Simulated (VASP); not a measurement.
Here is a VASP 6.6.1 calculation.

INCAR

```
ALGO     = Normal         # electronic algorithm
EDIFF    = 1E-8           # SCF threshold, eV
ENCUT    = 520            # plane-wave cutoff, eV
GGA      = PE             # functional
ISIF     = 2              # what is computed and relaxed
ISMEAR   = -1             # smearing method
LASPH    = T              # aspherical terms in the spheres
LCHARG   = F              # write CHGCAR
LEFG     = T            
LREAL    = Auto         
LUSENCCL = F            
LWAVE    = F              # write WAVECAR
NBANDS   = 164            # bands
NELECT   = 286.0        
NELM     = 60             # most SCF steps
PREC     = Accurate       # precision mode
SIGMA    = 0.01           # smearing width, eV
```

KPOINTS

```
k-points
0
Gamma
  3 3 2
```

The input POSCAR:

```
CsCd15Se16
1.0
    8.6000000000      0.0000000000      0.0000000000
   -4.3000000000      7.4478184726      0.0000000000
    0.0000000000      0.0000000000     14.0400000000
Cs Cd Se
1 15 16
Direct
    0.1666666666      0.3333333334      0.0000000000
    0.1666666666      0.3333333334      0.5000000000
    0.1666666666      0.8333333334      0.0000000000
    0.1666666666      0.8333333334      0.5000000000
    0.6666666666      0.3333333334      0.0000000000
    0.6666666666      0.3333333334      0.5000000000
    0.6666666666      0.8333333334      0.0000000000
    0.6666666666      0.8333333334      0.5000000000
    0.3333333334      0.1666666666      0.2500000000
    0.3333333334      0.1666666666      0.7500000000
    0.3333333334      0.6666666666      0.2500000000
    0.3333333334      0.6666666666      0.7500000000
    0.8333333334      0.1666666666      0.2500000000
    0.8333333334      0.1666666666      0.7500000000
    0.8333333334      0.6666666666      0.2500000000
    0.8333333334      0.6666666666      0.7500000000
    0.1666666666      0.3333333334      0.1925000000
    0.1666666666      0.3333333334      0.6925000000
    0.1666666666      0.8333333334      0.1925000000
    0.1666666666      0.8333333334      0.6925000000
    0.6666666666      0.3333333334      0.1925000000
    0.6666666666      0.3333333334      0.6925000000
    0.6666666666      0.8333333334      0.1925000000
    0.6666666666      0.8333333334      0.6925000000
    0.3333333334      0.1666666666      0.4425000000
    0.3333333334      0.1666666666      0.9425000000
    0.3333333334      0.6666666666      0.4425000000
    0.3333333334      0.6666666666      0.9425000000
    0.8333333334      0.1666666666      0.4425000000
    0.8333333334      0.1666666666      0.9425000000
    0.8333333334      0.6666666666      0.4425000000
    0.8333333334      0.6666666666      0.9425000000
```

Potentials or basis: VASP PAW PBE potentials, release 64 (Cs_sv, Cd, Se).

The run is started by

```sh
$ cat potpaw_PBE.64/Cs_sv/POTCAR potpaw_PBE.64/Cd/POTCAR potpaw_PBE.64/Se/POTCAR > POTCAR
$ mpirun -np 1 vasp_std > vasp.out
```

Problem. Estimate the largest force.

Solution. 4.429 eV/Å.

Electric field gradients, principal values (V/Å²):
| atom | least | middle | greatest (by size) |
| --- | --- | --- | --- |
| 1 Cs | 6.335 | 6.337 | -12.672 |
| 2 Cd | -15.883 | -15.887 | 31.771 |
| 3 Cd | -22.938 | -25.358 | 48.296 |
| 4 Cd | -13.581 | -14.843 | 28.425 |
| 5 Cd | -22.938 | -25.358 | 48.296 |
| 6 Cd | -13.581 | -14.843 | 28.425 |
| 7 Cd | -22.935 | -25.361 | 48.296 |
| 8 Cd | -13.584 | -14.840 | 28.425 |
| 9 Cd | -11.013 | -26.836 | 37.849 |
| 10 Cd | -7.930 | -12.014 | 19.944 |
| 11 Cd | -11.016 | -26.833 | 37.849 |
| 12 Cd | -7.933 | -12.011 | 19.944 |
| 13 Cd | -11.016 | -26.833 | 37.849 |
| 14 Cd | -7.933 | -12.011 | 19.944 |
| 15 Cd | -18.361 | -18.365 | 36.725 |
| 16 Cd | -15.125 | -15.129 | 30.254 |
| 17 Se | 99.912 | 99.913 | -199.825 |
| 18 Se | 4.551 | 4.552 | -9.102 |
| 19 Se | 7.614 | 17.781 | -25.396 |
| 20 Se | 4.229 | 11.030 | -15.259 |
| 21 Se | 7.614 | 17.781 | -25.396 |
| 22 Se | 4.229 | 11.030 | -15.259 |
| 23 Se | 7.614 | 17.782 | -25.396 |
| 24 Se | 4.229 | 11.030 | -15.259 |
| 25 Se | 12.511 | 16.211 | -28.723 |
| 26 Se | 95.086 | 100.705 | -195.790 |
| 27 Se | 12.511 | 16.212 | -28.723 |
| 28 Se | 95.087 | 100.705 | -195.791 |
| 29 Se | 12.511 | 16.212 | -28.723 |
| 30 Se | 95.087 | 100.705 | -195.791 |
| 31 Se | 9.623 | 9.624 | -19.247 |
| 32 Se | -2.763 | -2.763 | 5.526 |

Caveat: the cell carries a net charge on a neutralising background, which shifts energy and pressure; without QUAD_EFG the Cq values of the log hold for a quadrupole moment of 1 mb, not for the nuclei.

The VASP run behind this (32 atoms in its input) needed 3.9 min of wall time on one NVIDIA H100 GPU, with one MPI rank of Intel Xeon Platinum 8481C (Sapphire Rapids). The host and GPU were shared with other jobs.
